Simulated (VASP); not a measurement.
# Ta in VASP: a series of runs

Ta is run at these levels: LDA, PBE; tasks: single point.

Program: VASP 6.6.1. These are calculated values, not measurements. Logs are shortened: lines on timing, memory, paths and dates and some standing lists are left out, and cuts for length are marked.

## (1) The cell of the first run

The cell holds a slab with vacuum, 8 atoms: a = 2.874 Å, b = 4.694 Å, c = 24.485 Å, α = 90.00°, β = 90.00°, γ = 90.00°.

## (2) Single point, LDA

INCAR

```
ALGO = Normal
DIPOL = 0.5 0.5 0.500
EDIFF = 1E-6
ENCUT = 520
IDIPOL = 3
ISIF = 2
ISMEAR = 0
LASPH = True
LCHARG = False
LDIPOL = True
LREAL = False
LWAVE = False
NBANDS = 54
NELM = 80
PREC = Accurate
SIGMA = 0.1
```

KPOINTS

```
k-points
0
Gamma
  12 8 1
```

POSCAR

```
Ta
1.0
    2.8743851347      0.0000000000      0.0000000000
    0.0000000000      4.6938512695      0.0000000000
    0.0000000000      0.0000000000     24.4849870289
Ta
8
Direct
    0.3333333333      0.5000000000      0.3063101480
    0.6666666667      0.0000000000      0.3616501057
    0.0000000000      0.5000000000      0.4169900634
    0.3333333333      0.0000000000      0.4723300211
    0.6666666667      0.5000000000      0.5276699789
    0.0000000000      0.0000000000      0.5830099366
    0.3333333333      0.5000000000      0.6383498943
    0.6666666667      0.0000000000      0.6936898520
```

Potentials or basis: VASP PAW LDA potentials, release 64 (Ta_pv).

Run with:

```
> cat potpaw_LDA.64/Ta_pv/POTCAR > POTCAR
> mpirun -np 1 vasp_std > vasp.out
```

OUTCAR:

```text
EDIFF = 1E-6
   ENCUT = 520
   ISIF = 2
   ISMEAR = 0
   LASPH = True
   LREAL = False
   NELM = 80
   PREC = Accurate

 ion  position               nearest neighbor table
   1  0.333  0.500  0.306-   3 2.87   2 2.87   2 2.87   3 3.32   2 3.32   2 3.32
   2  0.667  0.000  0.362-   4 2.87   3 2.87   3 2.87   1 2.87   1 2.87   4 3.32   1 3.32   1 3.32
                             3 3.32   3 3.32
   3  0.000  0.500  0.417-   1 2.87   2 2.87   4 2.87   2 2.87   4 2.87   5 2.87   1 3.32   2 3.32
                             2 3.32   4 3.32   4 3.32   5 3.32
   4  0.333  0.000  0.472-   2 2.87   3 2.87   3 2.87   5 2.87   5 2.87   6 2.87   2 3.32   3 3.32
                             3 3.32   5 3.32   5 3.32   6 3.32
   5  0.667  0.500  0.528-   7 2.87   6 2.87   6 2.87   4 2.87   4 2.87   3 2.87   7 3.32   6 3.32
                             6 3.32   4 3.32   4 3.32   3 3.32
   6  0.000  0.000  0.583-   8 2.87   7 2.87   5 2.87   5 2.87   7 2.87   4 2.87   8 3.32   5 3.32
                             5 3.32   7 3.32   7 3.32   4 3.32
   7  0.333  0.500  0.638-   5 2.87   6 2.87   6 2.87   8 2.87   8 2.87   5 3.32   8 3.32   8 3.32
                             6 3.32   6 3.32
   8  0.667  0.000  0.694-   6 2.87   7 2.87   7 2.87   6 3.32   7 3.32   7 3.32

  LATTYP: Found a simple orthorhombic cell.
 ALAT       =     2.8743851347
 B/A-ratio  =     1.6329931619
 C/A-ratio  =     8.5183390122

  Lattice vectors:

 A1 = (   2.8743851347,   0.0000000000,   0.0000000000)
 A2 = (   0.0000000000,   4.6938512695,   0.0000000000)
 A3 = (   0.0000000000,   0.0000000000,  24.4849870289)

Analysis of symmetry for initial positions (statically):
=====================================================================
 Subroutine PRICEL returns:
 Original cell was already a primitive cell.

 Routine SETGRP: Setting up the symmetry group for a
 simple orthorhombic supercell.

 Subroutine GETGRP returns: Found  4 space group operations
 (whereof  2 operations were pure point group operations)
 out of a pool of  8 trial point group operations.

The static configuration has the point symmetry C_1h.
 The point group associated with its full space group is C_2h.

Analysis of symmetry for dynamics (positions and initial velocities):
=====================================================================
 Subroutine PRICEL returns:
 Original cell was already a primitive cell.

 Routine SETGRP: Setting up the symmetry group for a
 simple orthorhombic supercell.

 Subroutine GETGRP returns: Found  4 space group operations
 (whereof  2 operations were pure point group operations)
 out of a pool of  8 trial point group operations.

The dynamic configuration has the point symmetry C_1h.
 The point group associated with its full space group is C_2h.

 Subroutine INISYM returns: Found  4 space group operations
 (whereof  2 operations are pure point group operations),
[... 127 lines left out ...]
     AMIX     =   0.40;   BMIX     =  1.00
     AMIX_MAG =   1.60;   BMIX_MAG =  1.00
  volume/ion in A,a.u.               =      41.29       278.66
  Fermi-wavevector in a.u.,A,eV,Ry     =   1.053362  1.990566 15.096638  1.109572
  Thomas-Fermi vector in A             =   2.188481
   LORBIT       =      0    0 simple, 1 ext, 2 COOP (PROOUT), +10 PAW based schemes
   GGA     = CA    functional components
   LHFCALC =     F    Hartree Fock is set to
   AEXX    =    0.0000 exact exchange contribution
   IVDW    =     0    specifies the selected vdW correction
   LEPSILON=     F    determine dielectric tensor
   LRPA    =     F    only Hartree local field effects (RPA)
 non-spin polarized calculation
 Gauss-broadening in eV      SIGMA  =   0.10
  energy-cutoff  :      520.00
  volume of cell :      330.35
 maximum number of plane-waves:      8966
 NGX is ok and might be reduce to    24

 number of electron      87.9999996 magnetization

 dipolmoment           0.000000      0.000000      0.000000 electrons x Angstroem

 Free energy of the ion-electron system (eV)
  ---------------------------------------------------
  ext. energy  EPLUGINS =         0.00000000
  ---------------------------------------------------
  free energy    TOTEN  =       -96.76253973 eV

  energy without entropy =      -96.70077459  energy(sigma->0) =      -96.73165716

 E-fermi :   0.2633     XC(G=0):  -6.6322

 val. band max:        0.2597909691   @ k =   0.2500   0.0000   0.0000
 cond. band min:       0.2642603904   @ k =   0.4167   0.1250   0.0000
 fundamental gap:      0.0044694212
 Fermi energy:         0.2633181558

 k-point     1 :       0.0000    0.0000    0.0000
  band No.  band energies     occupation
      1     -34.0592      2.00000
      2     -34.0490      2.00000
      3     -34.0484      2.00000
      4     -34.0421      2.00000
      5     -33.7757      2.00000
      6     -33.6565      2.00000
[... 1357 lines left out ...]
     53       2.2533      0.00000
     54       2.4052      0.00000

 [... further k-points ...]

------------------------ aborting loop because EDIFF is reached ----------------------------------------

 vacuum level on the upper side and lower side of the slab       (xc-potential included)        -0.174        -0.174

  FORCE on cell =-STRESS in cart. coord.  units (eV):
  Direction    XX          YY          ZZ          XY          YZ          ZX
  --------------------------------------------------------------------------------------
  -------------------------------------------------------------------------------------
  Total      -17.5218911    -16.5482422    -13.7190908      0.0000000      0.0000000      0.7710557
  in kB      -84.9801313    -80.2579919    -66.5367757      0.0000000      0.0000000      3.7395744
  external PRESSURE =     -77.2582996 kB  Pullay stress =       0.0000000 kB

 VOLUME and BASIS-vectors are now :
 -----------------------------------------------------------------------------
  energy-cutoff  :      520.00
  volume of cell :      330.35
      direct lattice vectors                 reciprocal lattice vectors
     2.874385135  0.000000000  0.000000000     0.347900491  0.000000000  0.000000000
     0.000000000  4.693851269  0.000000000     0.000000000  0.213044671  0.000000000
     0.000000000  0.000000000 24.484987029     0.000000000  0.000000000  0.040841353

 POSITION                                       TOTAL-FORCE (eV/Angst)
 -----------------------------------------------------------------------------------
      0.95813      2.34693      7.50000        -0.273592      0.000000      1.906979
      1.91626      0.00000      8.85500         0.290022      0.000000     -0.245667
      0.00000      2.34693     10.21000        -0.038993      0.000000     -0.755423
      0.95813      0.00000     11.56499         0.013838      0.000000      0.236904
      1.91626      2.34693     12.91999        -0.013838      0.000000     -0.236904
      0.00000      0.00000     14.27499         0.038993      0.000000      0.755423
      0.95813      2.34693     15.62999        -0.290022      0.000000      0.245667
      1.91626      0.00000     16.98499         0.273592      0.000000     -1.906979
 -----------------------------------------------------------------------------------
    total drift:                               -0.000000      0.000000      0.000000

  FREE ENERGIE OF THE ION-ELECTRON SYSTEM (eV)
  ---------------------------------------------------
  free  energy   TOTEN  =       -96.7625397271 eV

  energy  without entropy=      -96.7007745918  energy(sigma->0) =      -96.73165716

 vacuum level on the upper side and lower side of the slab         4.116         4.116
```

Wall time 21 min (1 thread of Intel Xeon Platinum 8259CL at 2.50GHz (Skylake/Cascade Lake), shared host); peak memory 0.59 GiB.

What came out:

- Free energy: -96.7625 eV
- Largest force: 1.927 eV/Å
- Band gap on the k mesh: zero (bands 44 and 45 overlap by 0.33 eV)

Forces in eV/Å, atoms in the order of the input:
```
Ta  -0.274  0.000  1.907
Ta   0.290  0.000 -0.246
Ta  -0.039  0.000 -0.755
Ta   0.014  0.000  0.237
Ta  -0.014  0.000 -0.237
Ta   0.039  0.000  0.755
Ta  -0.290  0.000  0.246
Ta   0.274  0.000 -1.907
```

Levels at points of the mesh, in eV from the Fermi level:
| k point | band 40 | band 41 | band 42 | band 43 | band 44 | band 45 | band 46 | band 47 | band 48 | band 49 |
| --- | --- | --- | --- | --- | --- | --- | --- | --- | --- | --- |
| (0.00, 0.00, 0.00) | -0.66 | -0.61 | -0.56 | -0.13 | 0.06 | 0.24 | 0.31 | 0.41 | 0.41 | 0.59 |
| (0.50, 0.00, 0.00) | -1.22 | -1.20 | -0.96 | -0.17 | -0.15 | 0.36 | 0.84 | 1.32 | 2.01 | 2.45 |
| (0.00, 0.50, 0.00) | -0.66 | -0.57 | -0.57 | -0.32 | -0.32 | -0.05 | -0.05 | 0.57 | 0.57 | 1.55 |
| (0.50, 0.50, 0.00) | -0.87 | -0.22 | -0.22 | 0.09 | 0.09 | 0.49 | 0.49 | 1.30 | 1.30 | 2.02 |

Caveat: spin-orbit coupling is left out, which moves the levels of the heavy elements.

## (3) Single point, PBE

INCAR

```
ALGO     = Normal         # electronic algorithm
DIPOL    = 0.5 0.5 0.500
EDIFF    = 1E-7           # SCF threshold, eV
ENCUT    = 520            # plane-wave cutoff, eV
GGA      = PE             # functional
IDIPOL   = 3            
ISIF     = 2              # what is computed and relaxed
ISMEAR   = -1             # smearing method
LASPH    = T              # aspherical terms in the spheres
LCHARG   = F              # write CHGCAR
LDIPOL   = T            
LREAL    = F              # projectors in reciprocal space
LWAVE    = F              # write WAVECAR
NBANDS   = 54             # bands
NELM     = 100            # most SCF steps
PREC     = Accurate       # precision mode
SIGMA    = 0.025          # smearing width, eV
```

KPOINTS is that of step 2.

POSCAR is that of step 2.

Potentials or basis: VASP PAW PBE potentials, release 64 (Ta_pv).

Run with:

```
> cat potpaw_PBE.64/Ta_pv/POTCAR > POTCAR
> mpirun -np 1 vasp_std > vasp.out
```

It took 21 min on 1 thread of Intel Xeon Platinum 8259CL at 2.50GHz (Skylake/Cascade Lake), shared host; peak memory 0.69 GiB.

Results (log left out):

| Quantity | Value |
| --- | --- |
| Free energy | -89.6723 eV |
| Largest force | 1.297 eV/Å |
| Band gap on the k mesh | zero (bands 44 and 45 overlap by 0.31 eV) |

Forces in eV/Å, atoms in the order of the input:
```
Ta  -0.341  0.000  1.251
Ta   0.353  0.000 -0.505
Ta  -0.022  0.000 -0.777
Ta   0.023  0.000  0.238
Ta  -0.023  0.000 -0.238
Ta   0.022  0.000  0.777
Ta  -0.353  0.000  0.505
Ta   0.341  0.000 -1.251
```

Levels at points of the mesh, in eV from the Fermi level:
```csv
k point,band 40,band 41,band 42,band 43,band 44,band 45,band 46,band 47,band 48,band 49
"(0.00, 0.00, 0.00)",-0.66,-0.65,-0.55,-0.09,0.07,0.23,0.30,0.41,0.47,0.59
"(0.50, 0.00, 0.00)",-1.22,-1.20,-0.98,-0.18,-0.18,0.36,0.78,1.23,2.03,2.50
"(0.00, 0.50, 0.00)",-0.64,-0.53,-0.53,-0.34,-0.34,-0.03,-0.03,0.50,0.50,1.47
"(0.50, 0.50, 0.00)",-0.86,-0.23,-0.23,0.08,0.08,0.50,0.50,1.27,1.27,2.03
```

Caveat: spin-orbit coupling is left out, which moves the levels of the heavy elements.
